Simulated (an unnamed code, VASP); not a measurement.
## Two plane-wave programs on Mg2SO

File INCAR:

```
SYSTEM = Mg2SO
PREC     = Accurate       ! precision mode
ENCUT    = 600            ! plane-wave cutoff, eV
EDIFF    = 1E-6           ! SCF threshold, eV
ISMEAR   = 0              ! smearing method
SIGMA    = 0.01           ! smearing width, eV
LREAL    = .False.        ! projectors in reciprocal space
LASPH    = .True.         ! aspherical terms in the spheres
NELM     = 120            ! most SCF steps
ALGO     = Normal         ! electronic algorithm
ISIF     = 2              ! what is computed and relaxed
LWAVE    = .False.        ! write WAVECAR
LCHARG   = .False.        ! write CHGCAR
GGA      = PS             ! functional
NBANDS   = 16             ! bands
GGA_COMPAT= .False.
```

File KPOINTS:

```
Automatic mesh
0
Gamma
  12 12 4
  0 0 0
```

File POSCAR:

```
Mg2SO
1.0
    3.6271708449      0.0000000000      0.0000000000
   -1.8135854225      3.1412220956      0.0000000000
    0.0000000000      0.0000000000      5.9229709337
O S Mg
1 1 2
Direct
    0.6666666667      0.3333333333     -0.0001401527
    0.3333333333      0.6666666667      0.4966184832
    0.6666666667      0.3333333333      0.6701691248
    0.3333333333      0.6666666667      0.0833525446
```

Input for the unnamed code:

```yaml
crystal:
  lattice:
    - [3.6271708449, 0.0, 0.0]
    - [-1.8135854225, 3.1412220956, 0.0]
    - [0.0, 0.0, 5.9229709337]
  atoms:
    - { symbol: O, position: [0.6666666667, 0.3333333333, -0.0001401527] }
    - { symbol: S, position: [0.3333333333, 0.6666666667, 0.4966184832] }
    - { symbol: Mg, position: [0.6666666667, 0.3333333333, 0.6701691248] }
    - { symbol: Mg, position: [0.3333333333, 0.6666666667, 0.0833525446] }
kpoints:
  mp_grid: { grid: [12, 12, 4] }
hamiltonian:
  xc: pbesol
scf:
  occupations: { method: fixed }
output:
  optics:
    e_range: [0, 20]
    de: 0.05
    sigma: 0.4
    scissors: 0.6
    scheme: gaussian
    bands: auto
```

Alike in both runs: task single point; functional PBEsol; k mesh 12 × 12 × 4; no spin polarisation.

|  | VASP | unnamed code |
| --- | --- | --- |
| version | VASP 6.6.1 | unnamed code |
| potentials or method | VASP PAW PBE potentials, release 64 (O, S, Mg) | plane waves, PAW |
| plane-wave cutoff (eV) | 600 | 420 |
| occupations | gaussian, width 0.01 eV | fixed |
| valence electrons in the cell | 16 | 32 |

|  | VASP | unnamed code | unnamed code less VASP |
| --- | --- | --- | --- |
| gap on the k mesh at the Fermi level (eV) | 1.46 | 1.46 | +0.002 |

VASP's potentials were made for PBE, not for PBEsol. VASP's potentials hold 16 valence electrons a cell and the unnamed code's 32, so a difference there can come from the potentials and not from the codes.

Time and hardware:

- unnamed code: 64 s of wall time on 4 threads of an Arm Neoverse V1, started by `dft run input.yaml --threads 4 --pin off --max-ram 3686MiB --backend cpu --events-out ev --progress --plain --runs-dir out`.

Each time is that of a single run on a host shared with other jobs, which can slow it. A time includes anything else that the run computed. The unnamed code was a development build. These times show the scale of the cost.
